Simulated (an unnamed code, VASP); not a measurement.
# VN2: VASP beside the unnamed code

```
V N
1.0
    -2.19202    2.19918    2.48066
     2.15573   -2.21829    2.46583
     2.16030    2.18657   -2.49716
V N
2 4
Direct
  0.21657 0.22596 0.95640
  0.73531 0.74276 0.97803
  0.10909 0.61171 0.71499
  0.62785 0.88406 0.49312
  0.86686 0.35896 0.24898
  0.36632 0.10696 0.49915
```

Change from the starting cell: all atoms moved at random (sigma 0.04 Å), cell strained at random (1 %).

Alike in both runs: task single point; functional PBEsol; k mesh 10 × 10 × 10; occupations gaussian, width 0.1 eV; no spin polarisation.

|  | VASP | unnamed code |
| --- | --- | --- |
| version | VASP 6.6.1 | unnamed code |
| potentials or method | VASP PAW PBE potentials, release 64 (V_sv, N), cutoff 520 eV | scalar-relativistic, plane waves, PAW |
| valence electrons in the cell | 46 | 46 |

The unnamed code gave:

| Property | Result |
| --- | --- |
| gap on the k mesh at the Fermi level (eV) | none |
| pressure (GPa) | -14.9 |
| traceless stress, the component that is largest in VASP (GPa) | 7.53 |
| rms of the force components (eV/Å) | 1.140 |

Estimate VASP's values.

gap on the k mesh at the Fermi level (eV): none; pressure (GPa): -14.2; traceless stress, the component that is largest in VASP (GPa): 7.35; rms of the force components (eV/Å): 1.131.

VASP's potentials were made for PBE, not for PBEsol. Atom by atom the forces differ by 0.028 eV/Å (rms over components). A gap of «none» marks a metal or a gap that the smearing closes.

Run times:

- unnamed code: 111 s of wall time on 1 thread of an Intel Xeon at 2.5 GHz (Skylake/Cascade Lake), started by `dft run input.yaml --threads 1 --pin off --max-ram 2560MiB --backend cpu --events-out ev --progress --plain --runs-dir out`.

Each run was timed once on a shared host, so it is rough. A run may also have computed things that aren't shown. The unnamed code was a development build.
